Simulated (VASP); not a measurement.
# SiGe in VASP: notebook

The runs below take SiGe through single point, with r2SCAN.

Everything below comes from runs of VASP 6.6.1. Logs are shortened: lines on timing, memory, paths and dates and some standing lists are left out, and cuts for length are marked.

## Step 1: The cell of the first run

Symmetry: P6_3mc, No. 186, hexagonal system. The conventional cell has a = 3.906 Å, b = 3.906 Å, c = 6.448 Å, α = 90.00°, β = 90.00°, γ = 120.00°. Ge (site symmetry 3m) has 4 Si at 2.40 to 2.41 Å within 3.2 Å. Within 3.2 Å of Si (site symmetry 3m) lie 4 Ge at 2.40 to 2.41 Å.

## Step 2: Single point, r2SCAN

Input file POSCAR:

```
SiGe
1.0
    3.9064373067      0.0000000000      0.0000000000
   -1.9532186534      3.3830739459      0.0000000000
    0.0000000000      0.0000000000      6.4478110335
Ge Si
2 2
Direct
    0.3333333333      0.6666666667      0.0003974036
    0.6666666667      0.3333333333      0.5003974036
    0.3333333333      0.6666666667      0.3746025964
    0.6666666667      0.3333333333      0.8746025964
```

Input file INCAR.step1:

```
PREC = Accurate
ENCUT = 520
ISMEAR = 0
SIGMA = 0.01
LREAL = F
LASPH = T
NELM = 100
NBANDS = 26
GGA = PE
ALGO = Normal
EDIFF = 1E-4
LWAVE = T
LCHARG = F
```

Input file INCAR.step2:

```
PREC = Accurate
ENCUT = 520
EDIFF = 1E-7
ISMEAR = 0
SIGMA = 0.01
LREAL = F
LASPH = T
NELM = 100
ALGO = Normal
ISIF = 2
LWAVE = F
LCHARG = F
METAGGA = R2SCAN
LMIXTAU = T
NBANDS = 26
ISTART = 1
```

Input file KPOINTS:

```
Automatic mesh
0
Gamma
  12 12 4
```

Potentials or basis: VASP PAW PBE potentials, release 64 (Ge_d, Si).

Started as:

```
cat potpaw_PBE.64/Ge_d/POTCAR potpaw_PBE.64/Si/POTCAR > POTCAR
cp INCAR.step1 INCAR
mpirun -np 1 vasp_std > vasp.out
cp INCAR.step2 INCAR
mpirun -np 1 vasp_std > vasp.out
```

OUTCAR:

```text
PREC = Accurate
   ENCUT = 520
   EDIFF = 1E-7
   ISMEAR = 0
   LREAL = F
   LASPH = T
   NELM = 100
   ISIF = 2
   METAGGA = R2SCAN
   ISTART = 1

 ion  position               nearest neighbor table
   1  0.333  0.667  0.000-   4 2.40   4 2.40   4 2.40   3 2.41
   2  0.667  0.333  0.500-   3 2.40   3 2.40   3 2.40   4 2.41
   3  0.333  0.667  0.375-   2 2.40   2 2.40   2 2.40   1 2.41
   4  0.667  0.333  0.875-   1 2.40   1 2.40   1 2.40   2 2.41

  LATTYP: Found a hexagonal cell.
 ALAT       =     3.9064373067
 C/A-ratio  =     1.6505604794

  Lattice vectors:

 A1 = (   3.9064373067,   0.0000000000,   0.0000000000)
 A2 = (  -1.9532186534,   3.3830739459,   0.0000000000)
 A3 = (   0.0000000000,   0.0000000000,   6.4478110335)

Analysis of symmetry for initial positions (statically):
=====================================================================
 Subroutine PRICEL returns:
 Original cell was already a primitive cell.

 Routine SETGRP: Setting up the symmetry group for a
 hexagonal supercell.

 Subroutine GETGRP returns: Found 12 space group operations
 (whereof  6 operations were pure point group operations)
 out of a pool of 24 trial point group operations.

The static configuration has the point symmetry C_3v.
 The point group associated with its full space group is C_6v.

Analysis of symmetry for dynamics (positions and initial velocities):
=====================================================================
 Subroutine PRICEL returns:
 Original cell was already a primitive cell.

 Routine SETGRP: Setting up the symmetry group for a
 hexagonal supercell.

 Subroutine GETGRP returns: Found 12 space group operations
 (whereof  6 operations were pure point group operations)
 out of a pool of 24 trial point group operations.

The dynamic configuration has the point symmetry C_3v.
 The point group associated with its full space group is C_6v.

 Subroutine INISYM returns: Found 12 space group operations
 (whereof  6 operations are pure point group operations),
 and found     1 'primitive' translations

----------------------------------------------------------------------------------------

                                     Primitive cell

  volume of cell :      85.2128

  direct lattice vectors                    reciprocal lattice vectors
     3.906437307  0.000000000  0.000000000     0.255987725  0.147794582  0.000000000
    -1.953218653  3.383073946  0.000000000     0.000000000  0.295589164  0.000000000
     0.000000000  0.000000000  6.447811033     0.000000000  0.000000000  0.155091394

  length of vectors
     3.906437307  3.906437307  6.447811033     0.295589164  0.295589164  0.155091394

  position of ions in fractional coordinates (direct lattice)
     0.333333333  0.666666667  0.000397404
     0.666666667  0.333333333  0.500397404
     0.333333333  0.666666667  0.374602596
     0.666666667  0.333333333  0.874602596

  ion indices of the primitive-cell ions
   primitive index   ion index
                 1           1
                 2           2
                 3           3
                 4           4

----------------------------------------------------------------------------------------

 KPOINTS: Automatic mesh

Automatic generation of k-mesh.
 Grid dimensions read from file:
 generate k-points for:   12   12    4

 Generating k-lattice:

  Cartesian coordinates                     Fractional coordinates (reciprocal lattice)
     0.021332310  0.012316215  0.000000000     0.083333333  0.000000000  0.000000000
     0.000000000  0.024632430  0.000000000     0.000000000  0.083333333  0.000000000
     0.000000000  0.000000000  0.038772848     0.000000000  0.000000000  0.250000000

  Length of vectors
     0.024632430  0.024632430  0.038772848

  Shift w.r.t. Gamma in fractional coordinates (k-lattice)
     0.000000000  0.000000000  0.000000000

 Subroutine IBZKPT returns following result:
 ===========================================

 Found     57 irreducible k-points:

 Following reciprocal coordinates:
            Coordinates               Weight
  0.000000  0.000000  0.000000      1.000000
  0.083333  0.000000  0.000000      6.000000
  0.166667  0.000000  0.000000      6.000000
  0.250000 -0.000000  0.000000      6.000000
  0.333333 -0.000000  0.000000      6.000000
  0.416667  0.000000  0.000000      6.000000
[... 16 lines left out ...]
  0.250000 -0.000000  0.250000     12.000000
  0.333333 -0.000000  0.250000     12.000000
 [... further k-points ...]
   k-points           NKPTS =     57   k-points in BZ     NKDIM =     57   number of bands    NBANDS=     26
   number of dos      NEDOS =    301   number of ions     NIONS =      4
   total plane-waves  NPLWV =  43200
   dimension x,y,z NGX =    30 NGY =   30 NGZ =   48
   dimension x,y,z NGXF=    60 NGYF=   60 NGZF=   96
   ions per type =               2   2
   NGX,Y,Z   is equivalent  to a cutoff of  12.77, 12.77, 12.38 a.u.
   NGXF,Y,Z  is equivalent  to a cutoff of  25.53, 25.53, 24.75 a.u.
 SYSTEM =  unknown system
   PREC   = accura    normal or accurate (medium, high low for compatibility)
   ISTART =      1    job   : 0-new  1-cont  2-samecut
   ICHARG =      0    charge: 1-file 2-atom 10-const
   ISPIN  =      1    spin polarized calculation?
   LNONCOLLINEAR =      F non collinear calculations
   LSORBIT =      F    spin-orbit coupling
   LASPH  =      T    aspherical Exc in radial PAW
   ENCUT  =  520.0 eV  38.22 Ry    6.18 a.u.   7.26  7.26 11.99*2*pi/ulx,y,z
   NELM   =    100;   NELMIN=  2; NELMDL=  0     # of ELM steps
   EDIFF  = 0.1E-06   stopping-criterion for ELM
   LREAL  =      F    real-space projection
   EDIFFG = 0.1E-05   stopping-criterion for IOM
   NSW    =      0    number of steps for IOM
   IBRION =     -1    ionic relax: 0-MD 1-quasi-New 2-CG
   NFREE  =      0    steps in history (QN), initial steepest desc. (CG)
   ISIF   =      2    stress and relaxation
   ISYM   =      2    0-nonsym 1-usesym 2-fastsym
   POTIM  = 0.5000    time-step for ionic-motion
   TEBEG  =    0.0;   TEEND  =   0.0 temperature during run
   PSTRESS=    0.0 pullay stress
   NELECT =      36.0000    total number of electrons
   NUPDOWN=      -1.0000    fix difference up-down
   EMIN   =  10.00;   EMAX   =-10.00  energy-range for DOS
   EFERMI =   0.00;   METHOD = LEGACY
   ISMEAR =     0;   SIGMA  =   0.01  broadening in eV -4-tet -1-fermi 0-gaus
   EFERMI_NEDOS =   21; number of points for ismear=-14 and -15
   IALGO  =     38    algorithm
   IMIX   =      4    mixing-type and parameters
     AMIX     =   0.40;   BMIX     =  1.00
     AMIX_MAG =   1.60;   BMIX_MAG =  1.00
  volume/ion in A,a.u.               =      21.30       143.76
  Fermi-wavevector in a.u.,A,eV,Ry     =   1.228403  2.321345 20.530828  1.508973
  Thomas-Fermi vector in A             =   2.363330
   LORBIT       =      0    0 simple, 1 ext, 2 COOP (PROOUT), +10 PAW based schemes
   METAGGA = R2SCAN    functional components
   LHFCALC =     F    Hartree Fock is set to
   AEXX    =    0.0000 exact exchange contribution
   IVDW    =     0    specifies the selected vdW correction
   LEPSILON=     F    determine dielectric tensor
   LRPA    =     F    only Hartree local field effects (RPA)
 non-spin polarized calculation
 Gauss-broadening in eV      SIGMA  =   0.01
  energy-cutoff  :      520.00
  volume of cell :       85.21
 maximum number of plane-waves:      2316
 NGX is ok and might be reduce to    30
   NGX = 15   NGY = 15   NGZ = 23

 number of electron      35.9999968 magnetization

 Free energy of the ion-electron system (eV)
  ---------------------------------------------------
  ext. energy  EPLUGINS =         0.00000000
  ---------------------------------------------------
  free energy    TOTEN  =       -45.17583778 eV

  energy without entropy =      -45.17583778  energy(sigma->0) =      -45.17583778

 E-fermi :   5.5385     XC(G=0): -10.3732

 val. band max:        5.4703817831   @ k =   0.0000   0.0000   0.0000
 cond. band min:       6.1278697019   @ k =   0.5000  -0.0000   0.0000
 fundamental gap:      0.6574879188
 Fermi energy:         5.5385340687

 k-point     1 :       0.0000    0.0000    0.0000
  band No.  band energies     occupation
      1     -19.7530      2.00000
      2     -19.7530      2.00000
      3     -19.7497      2.00000
      4     -19.7497      2.00000
      5     -19.7465      2.00000
      6     -19.7465      2.00000
[... 18 lines left out ...]
     25      10.0541      0.00000
     26      12.4301      0.00000

 k-point     2 :       0.0833    0.0000    0.0000
  band No.  band energies     occupation
      1     -19.7531      2.00000
      2     -19.7526      2.00000
      3     -19.7499      2.00000
      4     -19.7493      2.00000
      5     -19.7463      2.00000
      6     -19.7460      2.00000
[... 18 lines left out ...]
     25      10.3845      0.00000
     26      11.8544      0.00000

 k-point     3 :       0.1667    0.0000    0.0000
  band No.  band energies     occupation
      1     -19.7537      2.00000
      2     -19.7516      2.00000
      3     -19.7501      2.00000
      4     -19.7482      2.00000
      5     -19.7453      2.00000
      6     -19.7447      2.00000
[... 18 lines left out ...]
     25      11.0976      0.00000
     26      11.2492      0.00000

 k-point     4 :       0.2500   -0.0000    0.0000
  band No.  band energies     occupation
      1     -19.7549      2.00000
      2     -19.7510      2.00000
      3     -19.7497      2.00000
      4     -19.7468      2.00000
      5     -19.7438      2.00000
      6     -19.7429      2.00000
[... 18 lines left out ...]
     25      12.4245      0.00000
     26      12.5261      0.00000
[... 496 lines left out ...]
      1     -19.7536      2.00000
      2     -19.7524      2.00000
      3     -19.7489      2.00000
      4     -19.7477      2.00000
      5     -19.7459      2.00000
      6     -19.7452      2.00000
[... 18 lines left out ...]
     25      10.7854      0.00000
     26      12.0421      0.00000

 k-point    23 :       0.2500   -0.0000    0.2500
  band No.  band energies     occupation
      1     -19.7547      2.00000
      2     -19.7526      2.00000
      3     -19.7479      2.00000
      4     -19.7462      2.00000
      5     -19.7444      2.00000
      6     -19.7434      2.00000
[... 18 lines left out ...]
     25      11.8973      0.00000
     26      12.1025      0.00000

 k-point    24 :       0.3333   -0.0000    0.2500
  band No.  band energies     occupation
      1     -19.7558      2.00000
      2     -19.7531      2.00000
      3     -19.7467      2.00000
      4     -19.7449      2.00000
      5     -19.7428      2.00000
      6     -19.7418      2.00000
[... 18 lines left out ...]
     25      13.0213      0.00000
     26      13.2115      0.00000

 [... further k-points ...]

------------------------ aborting loop because EDIFF is reached ----------------------------------------

  FORCE on cell =-STRESS in cart. coord.  units (eV):
  Direction    XX          YY          ZZ          XY          YZ          ZX
  --------------------------------------------------------------------------------------
  -------------------------------------------------------------------------------------
  Total       -0.0760146     -0.0760146      0.0531788      0.0000000      0.0000000      0.0000000
  in kB       -1.4292322     -1.4292322      0.9998714      0.0000000      0.0000000      0.0000000
  external PRESSURE =      -0.6195310 kB  Pullay stress =       0.0000000 kB

 VOLUME and BASIS-vectors are now :
 -----------------------------------------------------------------------------
  energy-cutoff  :      520.00
  volume of cell :       85.21
      direct lattice vectors                 reciprocal lattice vectors
     3.906437307  0.000000000  0.000000000     0.255987725  0.147794582  0.000000000
    -1.953218653  3.383073946  0.000000000     0.000000000  0.295589164  0.000000000
     0.000000000  0.000000000  6.447811033     0.000000000  0.000000000  0.155091394

 POSITION                                       TOTAL-FORCE (eV/Angst)
 -----------------------------------------------------------------------------------
     -0.00000      2.25538      0.00256        -0.000000      0.000000      0.011802
      1.95322      1.12769      3.22647         0.000000     -0.000000      0.011802
     -0.00000      2.25538      2.41537         0.000000     -0.000000     -0.011802
      1.95322      1.12769      5.63927        -0.000000      0.000000     -0.011802
 -----------------------------------------------------------------------------------
    total drift:                               -0.000000     -0.000000      0.019156

  FREE ENERGIE OF THE ION-ELECTRON SYSTEM (eV)
  ---------------------------------------------------
  free  energy   TOTEN  =       -45.1758377805 eV

  energy  without entropy=      -45.1758377805  energy(sigma->0) =      -45.17583778
```

Run time: 3.6 min. Hardware: 1 thread of Intel Xeon 6975P-C (Granite Rapids), shared host; peak memory 0.27 GiB.

What came out:

```
Free energy            : -45.1758 eV
Pressure               : -0.1 GPa
Largest force          : 0.012 eV/Å
Band gap on the k mesh : 0.66 eV, indirect (least direct gap 0.76 eV)
```

Forces on the atoms (eV/Å):
```
Ge   0.000  0.000  0.012
Ge   0.000  0.000  0.012
Si   0.000  0.000 -0.012
Si   0.000  0.000 -0.012
```

Caveat: the PAW data sets were made with another functional, which shifts forces and pressure a little. A k mesh can miss the band edges.

## Step 3: Single point, r2SCAN (strain +1.5%)

Input file POSCAR:

```
SiGe
1.0
    3.9650338663      0.0000000000      0.0000000000
   -1.9825169332      3.4338200551      0.0000000000
    0.0000000000      0.0000000000      6.5445281990
Ge Si
2 2
Direct
    0.3333333333      0.6666666667      0.0003077679
    0.6666666667      0.3333333333      0.5003077679
    0.3333333333      0.6666666667      0.3746922321
    0.6666666667      0.3333333333      0.8746922321
```

Input file INCAR.step1:

```
SYSTEM = SiGe
  ALGO = Normal
  EDIFF = 1E-4
  ENCUT = 520
  GGA = PE
  ISMEAR = 0
  LASPH = .True.
  LCHARG = .False.
  LREAL = .False.
  LWAVE = .True.
  NBANDS = 26
  NELM = 100
  PREC = Accurate
  SIGMA = 0.01
```

Input file INCAR.step2:

```
SYSTEM = SiGe
  ALGO = Normal
  EDIFF = 1E-6
  ENCUT = 520
  ISIF = 2
  ISMEAR = 0
  ISTART = 1
  LASPH = .True.
  LCHARG = .True.
  LELF = .True.
  LMIXTAU = .True.
  LREAL = .False.
  LVHAR = .True.
  LWAVE = .False.
  METAGGA = R2SCAN
  NBANDS = 26
  NELM = 100
  PREC = Accurate
  SIGMA = 0.01
```

Input file KPOINTS:

```
k-points
0
Gamma
  12 12 4
  0 0 0
```

Potentials or basis: VASP PAW PBE potentials, release 64 (Ge_d, Si).

Started as:

```
cat potpaw_PBE.64/Ge_d/POTCAR potpaw_PBE.64/Si/POTCAR > POTCAR
cp INCAR.step1 INCAR
mpirun -np 1 vasp_std > vasp.out
cp INCAR.step2 INCAR
mpirun -np 1 vasp_std > vasp.out
```

Run time: 3.2 min. Hardware: 1 thread of Intel Xeon 6975P-C (Granite Rapids), shared host; peak memory 0.28 GiB.

Results (log left out):

- Free energy: -45.1322 eV
- Pressure: -3.5 GPa
- Largest force: 0.005 eV/Å
- Band gap on the k mesh: 0.63 eV, direct

Forces in eV/Å, atoms in the order of the input:
```
Ge   0.000  0.000  0.005
Ge   0.000  0.000  0.005
Si   0.000  0.000 -0.005
Si   0.000  0.000 -0.005
```

Stress tensor (GPa, compression positive):
```
-3.52  0.00  0.00
 0.00 -3.52  0.00
 0.00  0.00 -3.40
```

Levels at points of the mesh, in eV from the valence-band top:
```csv
k point,band 16,band 17,band 18,band 19,band 20,band 21
"(0.00, 0.00, 0.00)",-0.29,0.00,0.00,0.63,1.52,2.25
"(0.50, 0.00, 0.00)",-3.16,-2.90,-1.53,0.72,2.22,3.58
"(0.00, 0.00, 0.50)",-0.96,-0.96,-0.96,1.41,1.41,3.33
"(0.50, 0.00, 0.50)",-2.58,-2.50,-2.50,0.91,0.91,2.18
```

Caveat: the cell differs from its parent crystal (strain +1.5%); the PAW data sets were made with another functional, which shifts forces and pressure a little.

## Step 4: Single point, r2SCAN (uniaxial x strain -4.0%)

Input file POSCAR:

```
SiGe
1.0
    3.7501798144      0.0000000000      0.0000000000
   -1.8750899072      3.3830739459      0.0000000000
    0.0000000000      0.0000000000      6.4478110335
Ge Si
2 2
Direct
    0.3357273271      0.6714546542      0.0018175697
    0.6642726729      0.3285453458      0.5018175697
    0.3349912405      0.6699824809      0.3731824303
    0.6650087595      0.3300175191      0.8731824303
```

Input file INCAR.step1:

```
SYSTEM = SiGe
PREC     = Accurate       ! precision mode
ENCUT    = 520            ! plane-wave cutoff, eV
ISMEAR   = -1             ! smearing method
SIGMA    = 0.02           ! smearing width, eV
LREAL    = .FALSE.        ! projectors in reciprocal space
LASPH    = .TRUE.         ! aspherical terms in the spheres
NELM     = 100            ! most SCF steps
NBANDS   = 26             ! bands
GGA      = PE             ! functional
ALGO     = Normal         ! electronic algorithm
EDIFF    = 1E-4           ! SCF threshold, eV
LWAVE    = .TRUE.         ! write WAVECAR
LCHARG   = .FALSE.        ! write CHGCAR
```

Input file INCAR.step2:

```
SYSTEM = SiGe
PREC     = Accurate       ! precision mode
ENCUT    = 520            ! plane-wave cutoff, eV
EDIFF    = 1E-7           ! SCF threshold, eV
ISMEAR   = -1             ! smearing method
SIGMA    = 0.02           ! smearing width, eV
LREAL    = .FALSE.        ! projectors in reciprocal space
LASPH    = .TRUE.         ! aspherical terms in the spheres
NELM     = 100            ! most SCF steps
ALGO     = Normal         ! electronic algorithm
ISIF     = 2              ! what is computed and relaxed
LWAVE    = .FALSE.        ! write WAVECAR
LCHARG   = .FALSE.        ! write CHGCAR
METAGGA  = R2SCAN         ! meta-GGA
LMIXTAU  = .TRUE.       
NBANDS   = 26             ! bands
ISTART   = 1
```

Input file KPOINTS:

```
regular mesh
0
G
  12 12 4
  0 0 0
```

Started as:

```
cat potpaw_PBE.64/Ge_d/POTCAR potpaw_PBE.64/Si/POTCAR > POTCAR
cp INCAR.step1 INCAR
mpirun -np 1 vasp_std > vasp.out
cp INCAR.step2 INCAR
mpirun -np 1 vasp_std > vasp.out
```

Wall time 22 min (1 thread of Intel Xeon 8259CL, shared host); peak memory 0.37 GiB.

The run converged. Its results:

* Free energy: -45.0962 eV
* Pressure: 3.7 GPa
* Largest force: 0.005 eV/Å
* Band gap on the k mesh: 0.26 eV, indirect (least direct gap 0.78 eV)

Forces in eV/Å, atoms in the order of the input:
```
Ge   0.000  0.002  0.004
Ge   0.000 -0.002  0.004
Si   0.000  0.001 -0.004
Si   0.000 -0.001 -0.004
```

Stress tensor (GPa, compression positive):
```
7.85 0.00 0.00
0.00 1.83 0.00
0.00 0.00 1.33
```

Levels at points of the mesh, in eV from the valence-band top:
```
           k point  band 14  band 15  band 16  band 17  band 18  band 19  band 20  band 21  band 22  band 23
(0.00, 0.00, 0.00)    -2.09    -1.66    -0.77    -0.43     0.00     0.78     1.62     2.03     2.15     2.87
(0.50, 0.00, 0.00)    -7.05    -5.40    -3.81    -3.50    -2.08     0.26     1.92     3.05     3.20     4.21
(0.00, 0.50, 0.00)    -7.13    -5.45    -3.63    -3.33    -1.62     0.81     2.57     3.29     3.58     4.02
(0.00, 0.00, 0.50)    -5.21    -1.44    -1.44    -1.02    -1.02     1.57     1.57     3.11     3.11     3.28
(0.50, 0.00, 0.50)    -8.29    -3.18    -3.18    -3.10    -3.10     0.53     0.53     1.73     1.73     5.83
(0.00, 0.50, 0.50)    -8.40    -3.22    -3.22    -2.64    -2.64     0.77     0.77     1.90     1.90     6.16
```

Caveat: the cell differs from its parent crystal (uniaxial x strain -4.0%); the PAW data sets were made with another functional, which shifts forces and pressure a little.

## Step 5: The runs side by side

```tsv
cell	smearing	gap on the mesh (eV)	pressure (GPa)
a = 3.906, b = 3.906, c = 6.448 Å, angles 90.0, 90.0, 120.0°, 4 atoms	gaussian 0.01 eV	0.66	-0.1
a = 3.965, b = 3.965, c = 6.545 Å, angles 90.0, 90.0, 120.0°, 4 atoms	gaussian 0.01 eV	0.63	-3.5
a = 3.750, b = 3.868, c = 6.448 Å, angles 90.0, 90.0, 119.0°, 4 atoms	fermi-dirac 0.02 eV	0.26	3.7
```

Alike in all rows: task single point; level r2SCAN; potentials or basis VASP PAW PBE potentials, release 64 (Ge_d, Si); no spin polarisation; k mesh 12 × 12 × 4; cutoff (eV) 520.

Caveats: the PAW data sets were made with another functional, which shifts forces and pressure a little.

Total energies depend on the potentials used, so only differences within one code and one set of settings carry meaning.
